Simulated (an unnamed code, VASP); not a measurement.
# Two plane-wave programs on OsCl

```
CELL_PARAMETERS angstrom
3.42742 0.00000 0.00000
0.00000 3.42742 0.00000
0.00000 0.00000 3.42742
ATOMIC_POSITIONS crystal
Os 0.00000 0.00000 0.00000
Cl 0.50000 0.50000 0.50000
```

Alike in both runs: task relaxation of cell and atoms; functional PBE; k mesh 6 × 6 × 6; occupations gaussian, width 0.1 eV; collinear spin.

|  | VASP | unnamed code |
| --- | --- | --- |
| version | VASP 6.6.1 | unnamed code |
| potentials or method | VASP PAW PBE potentials, release 64 (Os, Cl) | scalar-relativistic, plane waves, PAW |
| plane-wave cutoff (eV) | 600 | 420 |
| valence electrons in the cell | 15 | 23 |

The unnamed code gave:

- gap on the k mesh at the Fermi level, each at its own relaxed structure (eV): none
- net moment per atom (μB): 0.00
- relaxed volume (Å³/atom): 14.62
- relaxed length of the cell vector where the two differ most in proportion (Å): 3.081

Problem. Estimate VASP's values.

Solution. gap on the k mesh at the Fermi level, each at its own relaxed structure (eV): none; net moment per atom (μB): 0.00; relaxed volume (Å³/atom): 14.69; relaxed length of the cell vector where the two differ most in proportion (Å): 3.086.

A gap of «none» marks a metal or a gap that the smearing closes. VASP's potentials hold 15 valence electrons a cell and the unnamed code's 23, so a difference there can come from the potentials and not from the codes. The unnamed code's warnings: seeded moment not kept.

Spin-orbit coupling is off throughout. Noted on VASP's run: the volume moved by over 15 %.

Time and hardware:

- unnamed code: 16 s of wall time on 1 thread of an Arm Neoverse V1, started by `dft run input.yaml --threads 1 --pin off --max-ram 2560MiB --backend cpu --events-out ev --progress --plain --runs-dir out`.

Each time is that of a single run on a host shared with other jobs, which can slow it. The unnamed code's time covers its whole relaxation, of 6 steps. The unnamed code was a development build. These times show the scale of the cost.
